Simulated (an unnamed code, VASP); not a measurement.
# Two plane-wave programs on TaSi2

Contents of INCAR:

```
PREC = Accurate
ENCUT = 520
EDIFF = 1E-7
ISMEAR = 0
SIGMA = 0.15
LREAL = F
LASPH = T
NELM = 80
ALGO = Normal
ISIF = 2
LWAVE = F
LCHARG = T
GGA = PE
LELF = T
LVHAR = T
NBANDS = 38
```

KPOINTS

```
regular mesh
0
Gamma
  9 9 6
```

POSCAR

```
TaSi2
1.0
    4.8060235202      0.0000000000      0.0000000000
   -2.4030117601      4.1621384597      0.0000000000
    0.0000000000      0.0000000000      6.5995345254
Ta Si
3 6
Direct
    0.3651691992      0.0000000000     -0.0981887431
    0.5000000000      0.5000000000      0.6666666667
    0.0000000000      0.5000000000      0.3333333333
    0.1589152396      0.3178304793      0.0000000000
    0.8410847604      0.1589152396      0.6666666667
    0.6821695207      0.8410847604      0.3333333333
    0.8410847604      0.6821695207      0.0000000000
    0.1589152396      0.8410847604      0.6666666667
    0.3178304793      0.1589152396      0.3333333333
```

Input for the unnamed code:

```yaml
crystal:
  lattice:
    - [4.8060235202, 0.0, 0.0]
    - [-2.4030117601, 4.1621384597, 0.0]
    - [0.0, 0.0, 6.5995345254]
  atoms:
    - { symbol: Ta, position: [0.3651691992, 0.0, -0.0981887431] }
    - { symbol: Ta, position: [0.5, 0.5, 0.6666666667] }
    - { symbol: Ta, position: [0.0, 0.5, 0.3333333333] }
    - { symbol: Si, position: [0.1589152396, 0.3178304793, 0.0] }
    - { symbol: Si, position: [0.8410847604, 0.1589152396, 0.6666666667] }
    - { symbol: Si, position: [0.6821695207, 0.8410847604, 0.3333333333] }
    - { symbol: Si, position: [0.8410847604, 0.6821695207, 0.0] }
    - { symbol: Si, position: [0.1589152396, 0.8410847604, 0.6666666667] }
    - { symbol: Si, position: [0.3178304793, 0.1589152396, 0.3333333333] }
basis:
  ecutwfc: 420
kpoints:
  mp_grid: { grid: [9, 9, 6] }
hamiltonian:
  xc: pbe
  pseudopotentials: { kind: paw, paw: { folder: soft_1 } }
scf:
  occupations: { method: gaussian, width: 0.15 }
output:
  forces: true
  stress: true
  eigenvalues: true
```

Alike in both runs: task single point; functional PBE; k mesh 9 × 9 × 6; occupations gaussian, width 0.15 eV; no spin polarisation.

```csv
,VASP,unnamed code
version,VASP 6.6.1,unnamed code
potentials or method,"VASP PAW PBE potentials, release 64 (Ta_pv, Si)","scalar-relativistic, plane waves, PAW"
plane-wave cutoff (eV),520,420
valence electrons in the cell,57,63
```

|  | VASP | unnamed code | unnamed code less VASP |
| --- | --- | --- | --- |
| gap on the k mesh at the Fermi level (eV) | none | none | - |
| rms of the force components (eV/Å) | 7.879 | 7.886 | +0.0071 |

Atom by atom the forces differ by 0.012 eV/Å (rms over components). A gap of «none» marks a metal or a gap that the smearing closes. With one functional, cell and mesh, what is left measures potentials, basis and numerics. VASP's potentials hold 57 valence electrons a cell and the unnamed code's 63, so a difference there can come from the potentials and not from the codes.

Spin-orbit coupling is off throughout.

Cost of the runs:

- unnamed code: 34 s of wall time on 4 threads of an Intel Xeon Platinum 8259CL (Skylake/Cascade Lake), started by `dft run input.yaml --threads 4 --pin off --max-ram 8192MiB --backend cpu --events-out ev --progress --plain --runs-dir out`.

Each run was timed once on a shared host, so it is rough. A run may also have computed things that aren't shown. The unnamed code was a development build. These times show the scale of the cost.
